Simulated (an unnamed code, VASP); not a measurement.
## SiN in VASP and in the unnamed code

INCAR

```
  PREC = Accurate
  ENCUT = 600
  EDIFF = 1E-6
  ISMEAR = 0
  SIGMA = 0.02
  LREAL = False
  LASPH = True
  NELM = 80
  ALGO = Normal
  ISIF = 3
  LWAVE = False
  LCHARG = False
  GGA = PE
  IBRION = 2
  NSW = 100
  EDIFFG = -0.01
```

The input KPOINTS:

```
regular mesh
0
Gamma
  12 12 12
```

POSCAR

```
SiN
1.0
   -1.5405439466      1.9235602096      3.7138631842
    1.5405439466     -1.9235602096      3.7138631842
    1.5405439466      1.9235602096     -3.7138631842
Si N
2 2
Direct
    0.8395655000      0.8395655000      0.0000000000
    0.1604345000      0.1604345000      0.0000000000
    0.7120091216      0.2120091216      0.5000000000
    0.2879908784      0.7879908784      0.5000000000
```

Input for the unnamed code:

```yaml
crystal:
  lattice:
    - [-1.5405439466, 1.9235602096, 3.7138631842]
    - [1.5405439466, -1.9235602096, 3.7138631842]
    - [1.5405439466, 1.9235602096, -3.7138631842]
  atoms:
    - { symbol: Si, position: [0.8395655, 0.8395655, 0.0] }
    - { symbol: Si, position: [0.1604345, 0.1604345, 0.0] }
    - { symbol: "N", position: [0.7120091216, 0.2120091216, 0.5] }
    - { symbol: "N", position: [0.2879908784, 0.7879908784, 0.5] }
basis:
  ecutwfc: 420
kpoints:
  mp_grid: { grid: [12, 12, 12] }
hamiltonian:
  xc: pbe
scf:
  occupations: { method: gaussian, width: 0.02 }
output:
  forces: true
  stress: true
  eigenvalues: true
relax:
  adjacent_minimum: "off"
  f_tol: 0.01
  max_steps: 80
  cell: { stress_tol: 0.05 }
```

Change from the starting cell: the structure that the rattled litharge type (P4/nmm, No. 129) fell into.

Alike in both runs: task relaxation of cell and atoms; functional PBE; k mesh 12 × 12 × 12; occupations gaussian, width 0.02 eV; no spin polarisation.

```csv
,VASP,unnamed code
version,VASP 6.6.1,unnamed code
potentials or method,"VASP PAW PBE potentials, release 64 (Si, N)","scalar-relativistic, plane waves, PAW"
plane-wave cutoff (eV),600,420
valence electrons in the cell,18,18
```

|  | VASP | unnamed code | unnamed code less VASP |
| --- | --- | --- | --- |
| gap on the k mesh at the Fermi level, each at its own relaxed structure (eV) | 1.78 | 1.77 | -0.008 |
| relaxed volume (Å³/atom) | 10.99 | 11.01 | +0.012 |
| relaxed length of the cell vector where the two differ most in proportion (Å) | 4.455 | 4.457 | +0.0020 |

Cost of the runs:

|  | VASP | unnamed code |
| --- | --- | --- |
| wall time | not given | 12 s |
| run on | 1 core | 1 thread |
| processor | Intel Xeon 6975P-C (Granite Rapids) | Intel Xeon 6975P-C (Granite Rapids) |
| launch command | `mpirun -np 1 vasp_std > vasp.out` | `dft run input.yaml --threads 1 --pin off --max-ram 2560MiB --backend cpu --events-out ev --progress --plain --runs-dir out` |

Each run was timed once on a shared host, so it is rough. The unnamed code's time covers its whole relaxation, of 2 steps. The unnamed code was a development build. These times show the scale of the cost.
